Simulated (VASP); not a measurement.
# Ga16Sb16F (a cell with a defect) in VASP: a series of runs

Aim: see how the results for Ga16Sb16F (a cell with a defect) move with the level of theory and the settings. Levels: LDA, PBE. Tasks: single point.

Program: VASP 6.6.1. These are calculated values, not measurements. Logs are shortened: lines on timing, memory, paths and dates and some standing lists are left out, and cuts for length are marked.

### Step 1. The cell of the first run

The cell holds a defect, 33 atoms: a = 10.622 Å, b = 10.622 Å, c = 10.622 Å, α = 109.47°, β = 109.47°, γ = 109.47°.

### Step 2. Single point, LDA, collinear spin

Input file INCAR:

```
  PREC = Accurate
  ENCUT = 520
  EDIFF = 1E-6
  ISMEAR = -1
  SIGMA = 0.01
  LREAL = Auto
  LASPH = True
  NELM = 200
  ALGO = Normal
  ISIF = 2
  LWAVE = False
  LCHARG = True
  ISPIN = 2
  MAGMOM = 0.01 0 0.01 0.04 0.02 0.01 0 0.01 0.01 0.01 0.01 0.01 0.01 0 0.01 0.02 0.02 0.01 0.02 0.06 0.02 0.01 0.01 0.03 0.01 0.02 0.01 0.02 0.01 0.01 0.03 0.02 0.09
  LORBIT = 11
  NUPDOWN = 1.0
  LELF = True
  LVHAR = True
  NBANDS = 174
  GGA_COMPAT = False
```

Input file KPOINTS:

```
Automatic mesh
0
Gamma
  1 1 1
  0.25 0.25 0.25
```

Input file POSCAR:

```
Ga16Sb16F
1.0
   -6.1326088200      6.1326088200     -6.1326088200
    6.1326088200      6.1326088200      6.1326088200
    6.1326088200     -6.1326088200     -6.1326088200
Ga Sb F
16 16 1
Direct
    0.0008274100     -0.0031854000     -0.0095267900
    0.0005381900      0.2531380600      0.7478440300
    0.0006811600      0.5001017800      0.4957367000
    0.0008284400      0.7512446200      0.2389460800
    0.2547813000      0.0008214500      0.7500622400
    0.2501686000      0.2484026900      0.4981220400
    0.2488064800      0.4964917400      0.2474073700
    0.2518669300      0.7533679500     -0.0003493500
    0.5025001500     -0.0016832900      0.4988231300
    0.5071682100      0.2532609800      0.2567435000
    0.4986862200      0.4963499100     -0.0030755600
    0.4945537200      0.7467253500      0.7499602400
    0.7509786700     -0.0011846400      0.2485207900
    0.7519781100      0.2480127100     -0.0010881900
    0.7495872900      0.5023388000      0.7486668300
    0.7461294900      0.7462889800      0.4950512400
    0.0005895700      0.0007649900      0.2449581900
    0.0004503600      0.2487320400     -0.0035606900
    0.0006479000      0.5037839000      0.7484099900
    0.0002712700      0.7474146600      0.4909524000
    0.2610620000      0.0073466400      0.0073602100
    0.2482951200      0.2474816700      0.7467270500
    0.2495689100      0.4970825600      0.4973096200
    0.2523117300      0.7478397500      0.2490474200
    0.5032085200     -0.0015359200      0.7484919500
    0.5015678100      0.2486845600      0.5021466700
    0.4973914700      0.4956311900      0.2456548600
    0.4997940000      0.7476284200      0.0008926700
    0.7527430200     -0.0002764600      0.4989245000
    0.7517329000      0.2481672000      0.2483729400
    0.7490043600      0.4962393900     -0.0024118700
    0.7408893200      0.7471670100      0.7467705700
    0.0013741400     -0.1452506100      0.7300878800
```

Potentials or basis: VASP PAW LDA potentials, release 64 (Ga_d, Sb, F).

Started as:

```console
> cat potpaw_LDA.64/Ga_d/POTCAR potpaw_LDA.64/Sb/POTCAR potpaw_LDA.64/F/POTCAR > POTCAR
> mpirun -np 1 vasp_std > vasp.out
```

OUTCAR:

```text
PREC = Accurate
   ENCUT = 520
   EDIFF = 1E-6
   ISMEAR = -1
   LREAL = Auto
   LASPH = True
   NELM = 200
   ISIF = 2
   ISPIN = 2
   LORBIT = 11
   NUPDOWN = 1.0

 ion  position               nearest neighbor table
   1  0.001  0.997  0.990-  18 2.66  32 2.67  21 2.67  17 2.69
   2  0.001  0.253  0.748-  22 2.66  29 2.66  18 2.66  19 2.66
   3  0.001  0.500  0.496-  20 2.65  23 2.65  30 2.65  19 2.67
   4  0.001  0.751  0.239-  17 2.63  24 2.65  31 2.65  20 2.69
   5  0.255  0.001  0.750-  25 2.65  22 2.66  21 2.69  20 2.72
   6  0.250  0.248  0.498-  23 2.65  22 2.65  26 2.66  17 2.66
[... 11 lines left out ...]
  18  0.000  0.249  0.996-   7 2.65  14 2.65   1 2.66   2 2.66
  19  0.001  0.504  0.748-   2 2.66  15 2.66   8 2.66   3 2.67
  20  0.000  0.747  0.491-  33 2.41   3 2.65   4 2.69  16 2.71   5 2.72
  21  0.261  0.007  0.007-  10 2.63   8 2.64   1 2.67   5 2.69  33 2.71
  22  0.248  0.247  0.747-   6 2.65  11 2.65   5 2.66   2 2.66
  23  0.250  0.497  0.497-   6 2.65  12 2.65   3 2.65   7 2.65
  24  0.252  0.748  0.249-   4 2.65   7 2.65   9 2.66   8 2.67
  25  0.503  0.998  0.748-   9 2.65  12 2.65  14 2.65   5 2.65
  26  0.502  0.249  0.502-  10 2.64  15 2.65   9 2.65   6 2.66
  27  0.497  0.496  0.246-  11 2.65   7 2.65  10 2.65  16 2.65
  28  0.500  0.748  0.001-  12 2.64   8 2.65  11 2.65  13 2.66
  29  0.753  1.000  0.499-  13 2.65   9 2.65  16 2.66   2 2.66
  30  0.752  0.248  0.248-  10 2.65  13 2.65   3 2.65  14 2.65
  31  0.749  0.496  0.998-   4 2.65  14 2.65  11 2.66  15 2.67
  32  0.741  0.747  0.747-  12 2.63  15 2.64   1 2.67  16 2.69  33 2.71
  33  0.001  0.855  0.730-  20 2.41  21 2.71  32 2.71

  LATTYP: Found a body centered cubic cell.
 ALAT       =    12.2652176400

  Lattice vectors:

 A1 = (  -6.1326088200,   6.1326088200,  -6.1326088200)
 A2 = (   6.1326088200,   6.1326088200,   6.1326088200)
 A3 = (   6.1326088200,  -6.1326088200,  -6.1326088200)

Analysis of symmetry for initial positions (statically):
=====================================================================
 Subroutine PRICEL returns:
 Original cell was already a primitive cell.

 Routine SETGRP: Setting up the symmetry group for a
 body centered cubic supercell.

 Subroutine GETGRP returns: Found  1 space group operations
 (whereof  1 operations were pure point group operations)
 out of a pool of 48 trial point group operations.

The static configuration has the point symmetry C_1 .

Analysis of symmetry for dynamics (positions and initial velocities):
=====================================================================
 Subroutine PRICEL returns:
 Original cell was already a primitive cell.

 Routine SETGRP: Setting up the symmetry group for a
 body centered cubic supercell.

 Subroutine GETGRP returns: Found  1 space group operations
 (whereof  1 operations were pure point group operations)
 out of a pool of 48 trial point group operations.

The dynamic configuration has the point symmetry C_1 .

Analysis of structural, dynamic, and magnetic symmetry:
=====================================================================
 Subroutine PRICEL returns:
 Original cell was already a primitive cell.

 Routine SETGRP: Setting up the symmetry group for a
 body centered cubic supercell.

 Subroutine GETGRP returns: Found  1 space group operations
 (whereof  1 operations were pure point group operations)
 out of a pool of 48 trial point group operations.

The overall configuration has the point symmetry C_1 .

 Subroutine INISYM returns: Found  1 space group operations
 (whereof  1 operations are pure point group operations),
 and found     1 'primitive' translations

----------------------------------------------------------------------------------------

                                     Primitive cell

  volume of cell :     922.5625

  direct lattice vectors                    reciprocal lattice vectors
    -6.132608820  6.132608820 -6.132608820     0.000000000  0.081531370 -0.081531370
     6.132608820  6.132608820  6.132608820     0.081531370  0.081531370  0.000000000
     6.132608820 -6.132608820 -6.132608820     0.081531370  0.000000000 -0.081531370

  length of vectors
    10.621990059 10.621990059 10.621990059     0.115302769  0.115302769  0.115302769

  position of ions in fractional coordinates (direct lattice)
     0.000827410  0.996814600  0.990473210
     0.000538190  0.253138060  0.747844030
[... 104 lines left out ...]
   NGXF,Y,Z  is equivalent  to a cutoff of  25.04, 25.04, 25.04 a.u.
 SYSTEM =  unknown system
   PREC   = accura    normal or accurate (medium, high low for compatibility)
   ISTART =      0    job   : 0-new  1-cont  2-samecut
   ICHARG =      2    charge: 1-file 2-atom 10-const
   ISPIN  =      2    spin polarized calculation?
   LNONCOLLINEAR =      F non collinear calculations
   LSORBIT =      F    spin-orbit coupling
   LASPH  =      T    aspherical Exc in radial PAW
   ENCUT  =  520.0 eV  38.22 Ry    6.18 a.u.  19.75 19.75 19.75*2*pi/ulx,y,z
   NELM   =    200;   NELMIN=  2; NELMDL= -5     # of ELM steps
   EDIFF  = 0.1E-05   stopping-criterion for ELM
   LREAL  =      T    real-space projection
   EDIFFG = 0.1E-04   stopping-criterion for IOM
   NSW    =      0    number of steps for IOM
   IBRION =     -1    ionic relax: 0-MD 1-quasi-New 2-CG
   NFREE  =      0    steps in history (QN), initial steepest desc. (CG)
   ISIF   =      2    stress and relaxation
   ISYM   =      2    0-nonsym 1-usesym 2-fastsym
   POTIM  = 0.5000    time-step for ionic-motion
   TEBEG  =    0.0;   TEEND  =   0.0 temperature during run
   PSTRESS=    0.0 pullay stress
   NELECT =     295.0000    total number of electrons
   NUPDOWN=       1.0000    fix difference up-down
   EMIN   =  10.00;   EMAX   =-10.00  energy-range for DOS
   EFERMI =   0.00;   METHOD = LEGACY
   ISMEAR =    -1;   SIGMA  =   0.01  broadening in eV -4-tet -1-fermi 0-gaus
   EFERMI_NEDOS =   21; number of points for ismear=-14 and -15
   IALGO  =     38    algorithm
   IMIX   =      4    mixing-type and parameters
     AMIX     =   0.40;   BMIX     =  1.00
     AMIX_MAG =   1.60;   BMIX_MAG =  1.00
  volume/ion in A,a.u.               =      27.96       188.66
  Fermi-wavevector in a.u.,A,eV,Ry     =   1.119481  2.115513 17.051349  1.253239
  Thomas-Fermi vector in A             =   2.256121
   LORBIT       =     11    0 simple, 1 ext, 2 COOP (PROOUT), +10 PAW based schemes
   GGA     = CA    functional components
   LHFCALC =     F    Hartree Fock is set to
   AEXX    =    0.0000 exact exchange contribution
   IVDW    =     0    specifies the selected vdW correction
   LEPSILON=     F    determine dielectric tensor
   LRPA    =     F    only Hartree local field effects (RPA)
 spin polarized calculation
  energy-cutoff  :      520.00
  volume of cell :      922.56
 maximum number of plane-waves:     24868
 NGX is ok and might be reduce to    80
   NGX = 39   NGY = 39   NGZ = 39

 number of electron     295.0000005 magnetization       1.0000125

 Free energy of the ion-electron system (eV)
  ---------------------------------------------------
  ext. energy  EPLUGINS =         0.00000000
  ---------------------------------------------------
  free energy    TOTEN  =      -139.62344235 eV

  energy without entropy =     -139.62336718  energy(sigma->0) =     -139.62340476

 E-fermi :   4.3049     XC(G=0):  -9.4161

 val. band max:        4.2956392406   @ k =   0.2500   0.2500   0.2500
 cond. band min:       4.3824129337   @ k =   0.2500   0.2500   0.2500
 fundamental gap:      0.0867736931
 Fermi energy:         4.5823686762

 spin component 1

 k-point     1 :       0.2500    0.2500    0.2500
  band No.  band energies     occupation
      1     -18.1017      1.00000
      2     -10.5593      1.00000
      3     -10.5524      1.00000
      4     -10.5451      1.00000
      5     -10.5412      1.00000
      6     -10.5394      1.00000
[... 151 lines left out ...]
    158       6.1719      0.00000
    159       6.1832      0.00000
 Fermi energy:         4.3048866420

 spin component 2

 k-point     1 :       0.2500    0.2500    0.2500
  band No.  band energies     occupation
      1     -17.9678      1.00000
      2     -10.5457      1.00000
      3     -10.5437      1.00000
      4     -10.5403      1.00000
      5     -10.5390      1.00000
      6     -10.5371      1.00000
[... 151 lines left out ...]
    158       6.1826      0.00000
    159       6.2005      0.00000
 [bands above 159 left out]

------------------------ aborting loop because EDIFF is reached ----------------------------------------

  FORCE on cell =-STRESS in cart. coord.  units (eV):
  Direction    XX          YY          ZZ          XY          YZ          ZX
  --------------------------------------------------------------------------------------
  -------------------------------------------------------------------------------------
  Total       -9.9641720     -7.3420250     -7.2635219     -0.4281908     -1.6372298     -0.4114133
  in kB      -17.3043789    -12.7506012    -12.6142679     -0.7436219     -2.8433115     -0.7144849
  external PRESSURE =     -14.2230827 kB  Pullay stress =       0.0000000 kB

 VOLUME and BASIS-vectors are now :
 -----------------------------------------------------------------------------
  energy-cutoff  :      520.00
  volume of cell :      922.56
      direct lattice vectors                 reciprocal lattice vectors
    -6.132608820  6.132608820 -6.132608820     0.000000000  0.081531370 -0.081531370
     6.132608820  6.132608820  6.132608820     0.081531370  0.081531370  0.000000000
     6.132608820 -6.132608820 -6.132608820     0.081531370  0.000000000 -0.081531370

 POSITION                                       TOTAL-FORCE (eV/Angst)
 -----------------------------------------------------------------------------------
     12.18218      0.04396      0.03382        -0.057646      0.029378      0.032125
      6.13533     -3.03054     -3.03714        -0.010273     -0.004106     -0.002661
      6.10291      0.03095      0.02259         0.000988      0.008480      0.009596
      6.06737      3.14681      3.13665         0.012663     -0.013320     -0.011833
      3.04240     -3.03233     -6.15727         0.029617     -0.084204      0.046693
      3.04396      0.00276     -3.06562         0.007208      0.007137      0.002348
[... 25 lines left out ...]
      4.61815      4.54602     -4.54115        -0.056767      0.103498     -0.051369
      9.71076      0.77293      0.75607        -0.058817      0.034816      0.032656
 -----------------------------------------------------------------------------------
    total drift:                               -0.003421      0.009967      0.004159

  FREE ENERGIE OF THE ION-ELECTRON SYSTEM (eV)
  ---------------------------------------------------
  free  energy   TOTEN  =      -139.6234423506 eV

  energy  without entropy=     -139.6233671765  energy(sigma->0) =     -139.62340476

 total charge

# of ion       s       p       d       tot
------------------------------------------
    1        0.911   0.731   9.966  11.609
    2        0.902   0.771   9.963  11.636
    3        0.909   0.772   9.963  11.644
    4        0.920   0.766   9.961  11.647
    5        0.912   0.717   9.970  11.600
    6        0.904   0.776   9.963  11.643
[... 25 lines left out ...]
   32        1.138   1.328   0.032   2.498
   33        1.747   4.275   0.000   6.022
--------------------------------------------------
tot         34.362  38.138 159.886 232.386

 magnetization (x)

# of ion       s       p       d       tot
------------------------------------------
    1        0.001   0.010   0.002   0.012
    2       -0.000   0.002   0.001   0.003
    3        0.000   0.008   0.002   0.010
    4        0.004   0.038   0.004   0.047
    5        0.001   0.020   0.002   0.023
    6       -0.000   0.006   0.001   0.006
[... 25 lines left out ...]
   32        0.000   0.021   0.001   0.022
   33        0.001   0.076   0.000   0.077
--------------------------------------------------
tot          0.018   0.532   0.032   0.582
```

Wall time 13 min (1 thread of Intel Xeon 8259CL, shared host); peak memory 0.92 GiB.

What came out:

- Free energy: -139.6234 eV
- Pressure: -1.4 GPa
- Largest force: 0.227 eV/Å
- Net moment: 1.00 μB per cell
- Site moments: Ga +0.01, +0.00, +0.05, +0.02 (each value once); Sb +0.02, +0.01, +0.08, +0.03 (each value once); F +0.08 μB
- Valence electrons inside the program's atomic spheres: Ga 11.61, 11.64, 11.65, 11.60, 11.66 (each value once); Sb 2.51, 2.52, 2.50, 2.46 (each value once); F 6.02

Forces on the atoms (eV/Å):
```
Ga  -0.058  0.029  0.032
Ga  -0.010 -0.004 -0.003
Ga   0.001  0.008  0.010
Ga   0.013 -0.013 -0.012
Ga   0.030 -0.084  0.047
Ga   0.007  0.007  0.002
Ga   0.002  0.002  0.003
Ga  -0.002  0.010 -0.003
Ga   0.005  0.002  0.000
Ga  -0.011 -0.009  0.021
Ga   0.006 -0.001  0.002
Ga  -0.011  0.019 -0.008
Ga   0.006  0.002  0.008
Ga   0.003  0.004  0.002
Ga  -0.002 -0.004  0.011
Ga   0.027  0.043 -0.079
Sb  -0.009 -0.018 -0.016
Sb   0.002 -0.001 -0.005
Sb   0.006  0.002  0.003
Sb   0.184 -0.091 -0.095
Sb  -0.063 -0.054  0.106
Sb   0.005  0.003 -0.010
Sb  -0.003 -0.002  0.000
Sb  -0.002  0.001  0.003
Sb   0.001 -0.005 -0.004
Sb  -0.004  0.010  0.005
Sb   0.003  0.000 -0.010
Sb  -0.004  0.008  0.011
Sb   0.003 -0.005 -0.001
Sb  -0.005 -0.001 -0.002
Sb  -0.002  0.006  0.000
Sb  -0.057  0.103 -0.051
F   -0.059  0.035  0.033
```

Stress tensor (GPa, compression positive):
```
-1.73 -0.07 -0.07
-0.07 -1.28 -0.28
-0.07 -0.28 -1.26
```

Caveat: the k points lie up to 0.72 Å⁻¹ apart; spin-orbit coupling is left out, which moves the levels of the heavy elements; the total moment is fixed, so each spin has its own Fermi level and the state may be an excited one.

### Step 3. Single point, PBE, collinear spin

Input file INCAR:

```
SYSTEM = Ga16Sb16F
PREC     = Accurate       ! precision mode
ENCUT    = 520            ! plane-wave cutoff, eV
EDIFF    = 1E-6           ! SCF threshold, eV
ISMEAR   = -1             ! smearing method
SIGMA    = 0.01           ! smearing width, eV
LREAL    = Auto         
LASPH    = .TRUE.         ! aspherical terms in the spheres
NELM     = 200            ! most SCF steps
ALGO     = Normal         ! electronic algorithm
ISIF     = 2              ! what is computed and relaxed
LWAVE    = .FALSE.        ! write WAVECAR
LCHARG   = .FALSE.        ! write CHGCAR
ISPIN    = 2              ! spin polarisation
MAGMOM   = 0.01 0 0.01 0.04 0.02 0.01 0 0.01 0 0.01 0.01 0.01 0.01 0 0.01 0.02 0.02 0.01 0.01 0.06 0.02 0.01 0.01 0.03 0.01 0.02 0.01 0.02 0.01 0.01 0.03 0.02 0.09 ! initial moments
LORBIT   = 11             ! projections on sites
NUPDOWN  = 1.0            ! fixed moment
GGA      = PE             ! functional
NBANDS   = 174            ! bands
GGA_COMPAT= .FALSE.
```

KPOINTS is that of step 2.

Input file POSCAR:

```
Ga16Sb16F
1.0
   -6.1326088200      6.1326088200     -6.1326088200
    6.1326088200      6.1326088200      6.1326088200
    6.1326088200     -6.1326088200     -6.1326088200
Ga Sb F
16 16 1
Direct
    0.0021077490     -0.0035648776     -0.0100968449
    0.0007507409      0.2489109521      0.7456318566
    0.0025563346      0.4940987741      0.4937248712
    0.0019786033      0.7475009632      0.2400559115
    0.2050659902     -0.0042441155      0.7474867768
    0.2508013384      0.2451921432      0.4915800255
    0.2504988570      0.4966919609      0.2459866664
    0.2528414979      0.7429142529     -0.0039520701
    0.4996870973     -0.0035176710      0.4958997205
    0.5085828220      0.2531215581      0.2522130541
    0.5044257005      0.4985316347     -0.0024509961
    0.4975191781      0.7478466562      0.7454567272
    0.7500064222     -0.0036167316      0.2450009521
    0.7478561954      0.2452515796     -0.0059412725
    0.7490021188      0.4966782636      0.7457458374
    0.7549266774      0.7495106300      0.4990395751
   -0.0000168770     -0.0029476036      0.2429757129
    0.0013822013      0.2481202608     -0.0041279333
    0.0000014676      0.4992858814      0.7444844656
   -0.0023999574      0.7361131506      0.4823810040
    0.2622630184     -0.0016317688      0.0108615276
    0.2552582508      0.2556030469      0.7447749619
    0.2525138233      0.4956539850      0.4951999368
    0.2526198956      0.7460820728      0.2455009840
    0.4953732725     -0.0033043034      0.7449292192
    0.5024289973      0.2467339014      0.4965178914
    0.5010325279      0.4976139176      0.2456036320
    0.5027719182      0.7459742883     -0.0042606663
    0.7520162520     -0.0026969762      0.4953184019
    0.7531624200      0.2464495200      0.2456054257
    0.7521368369      0.4963430066     -0.0047714604
    0.7479744159      0.7448619558      0.7452087087
    0.0138340798     -0.0152063343      0.7515035828
```

Potentials or basis: VASP PAW PBE potentials, release 64 (Ga_d, Sb, F).

Started as:

```console
> cat potpaw_PBE.64/Ga_d/POTCAR potpaw_PBE.64/Sb/POTCAR potpaw_PBE.64/F/POTCAR > POTCAR
> mpirun -np 1 vasp_std > vasp.out
```

Wall time 33 min (1 thread of Intel Xeon 8259CL, shared host); peak memory 1.4 GiB.

Results (log left out):

```yaml
Free_energy: -118.6758 eV
Pressure: 2.7 GPa
Largest_force: 0.186 eV/Å
Net_moment: 1.00 μB per cell
Site_moments: Ga +0.01, +0.00 (each value once); Sb +0.01, +0.04, +0.03, +0.00, +0.14 (each value once); F +0.01 μB
Valence_electrons_inside_the_program's_atomic_spheres: Ga 11.59, 11.61, 11.64, 11.58, 11.63, 11.62 (each value once); Sb 2.50, 2.49, 2.51, 2.46 (each value once); F 6.07
```

Forces on the atoms (eV/Å):
```
Ga   0.003 -0.017 -0.008
Ga   0.008  0.008  0.004
Ga  -0.008 -0.016 -0.027
Ga  -0.007  0.009 -0.007
Ga  -0.041  0.007 -0.006
Ga  -0.006  0.007 -0.012
Ga   0.000 -0.016  0.018
Ga   0.002  0.011 -0.023
Ga  -0.001 -0.001 -0.028
Ga  -0.014 -0.005  0.000
Ga  -0.003 -0.004 -0.006
Ga  -0.009  0.021 -0.006
Ga   0.006 -0.011 -0.014
Ga  -0.011  0.007 -0.005
Ga   0.008 -0.009  0.011
Ga  -0.039 -0.028  0.025
Sb  -0.001 -0.013 -0.004
Sb   0.010  0.004  0.000
Sb  -0.019 -0.019 -0.008
Sb   0.024  0.002 -0.024
Sb  -0.015  0.008 -0.017
Sb   0.006  0.007 -0.019
Sb   0.009  0.001 -0.004
Sb   0.001 -0.016  0.005
Sb   0.002 -0.013  0.008
Sb   0.003  0.005  0.005
Sb   0.016  0.018 -0.021
Sb   0.005 -0.006  0.007
Sb   0.010 -0.007  0.017
Sb   0.007 -0.007  0.009
Sb  -0.004 -0.003 -0.008
Sb   0.000 -0.018 -0.013
F    0.060  0.093  0.150
```

Stress tensor (GPa, compression positive):
```
 2.68  0.30 -0.28
 0.30  2.60  0.29
-0.28  0.29  2.72
```

Caveat: the k points lie up to 0.72 Å⁻¹ apart; spin-orbit coupling is left out, which moves the levels of the heavy elements; the total moment is fixed, so each spin has its own Fermi level and the state may be an excited one.
